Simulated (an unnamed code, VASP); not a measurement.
## KI: VASP beside the unnamed code

Contents of INCAR:

```
SYSTEM = KI
PREC = Accurate ; ENCUT = 500
EDIFF = 1E-6 ; ISMEAR = 0
SIGMA = 0.02 ; LREAL = .FALSE.
LASPH = .TRUE. ; NELM = 120
ALGO = Normal ; ISIF = 2
LWAVE = .FALSE. ; LCHARG = .FALSE.
GGA = PE ; NBANDS = 15
GGA_COMPAT = .FALSE.
```

Contents of KPOINTS:

```
regular mesh
0
G
  6 6 6
  0 0 0
```

File POSCAR:

```
KI
1.0
    0.0000000000      3.5906504121      3.5906504121
    3.5906504121      0.0000000000      3.5906504121
    3.5906504121      3.5906504121      0.0000000000
K I
1 1
Direct
    0.0000000000      0.0000000000      0.0000000000
    0.5000000000      0.5000000000      0.5000000000
```

Input for the unnamed code:

```yaml
crystal:
  lattice:
    - [0.0, 3.5906504121, 3.5906504121]
    - [3.5906504121, 0.0, 3.5906504121]
    - [3.5906504121, 3.5906504121, 0.0]
  atoms:
    - { symbol: K, position: [0.0, 0.0, 0.0] }
    - { symbol: I, position: [0.5, 0.5, 0.5] }
basis:
  ecutwfc: 420
kpoints:
  mp_grid: { grid: [6, 6, 6] }
  band_path: { path: [VBM, CBM], npoints: 2 }
hamiltonian:
  xc: pbe
scf:
  occupations: { method: gaussian, width: 0.02 }
output:
  forces: true
  stress: true
  eigenvalues: true
checkpoint:
  read: start.run
  write: ck
  compress: false
  write_wavefunctions: false
  write_every: 100000
```

Alike in both runs: task single point; functional PBE; k mesh 6 × 6 × 6; occupations gaussian, width 0.02 eV; no spin polarisation.

|  | VASP | unnamed code |
| --- | --- | --- |
| version | VASP 6.6.1 | unnamed code |
| potentials or method | VASP PAW PBE potentials, release 64 (K_sv, I), cutoff 500 eV | scalar-relativistic, plane waves, PAW |
| valence electrons in the cell | 16 | 26 |

The unnamed code gave:

| Property | Result |
| --- | --- |
| gap on the k mesh at the Fermi level (eV) | 3.86 |
| least direct gap on the mesh (eV) | 3.86 |
| pressure (GPa) | 0.0 |

Problem. Estimate VASP's values.

Solution. gap on the k mesh at the Fermi level (eV): 3.85; least direct gap on the mesh (eV): 3.85; pressure (GPa): 0.0.

VASP's potentials hold 16 valence electrons a cell and the unnamed code's 26, so a difference there can come from the potentials and not from the codes.

Neither program's run includes spin-orbit coupling.

Cost of the runs:

|  | VASP | unnamed code |
| --- | --- | --- |
| wall time | not given | 2.7 s |
| run on | 1 core | 1 thread |
| processor | Intel Xeon Platinum 8375C (Ice Lake) | Arm Neoverse V2 |
| launch command | `mpirun -np 1 vasp_std > vasp.out` | `dft run input.yaml --threads 1 --pin off --max-ram 2560MiB --backend cpu --events-out ev --progress --plain --runs-dir out` |

Each time is that of a single run on a shared host, so it is rough. A run may also have computed things that aren't shown. The unnamed code was a development build. These times show the scale of the cost.
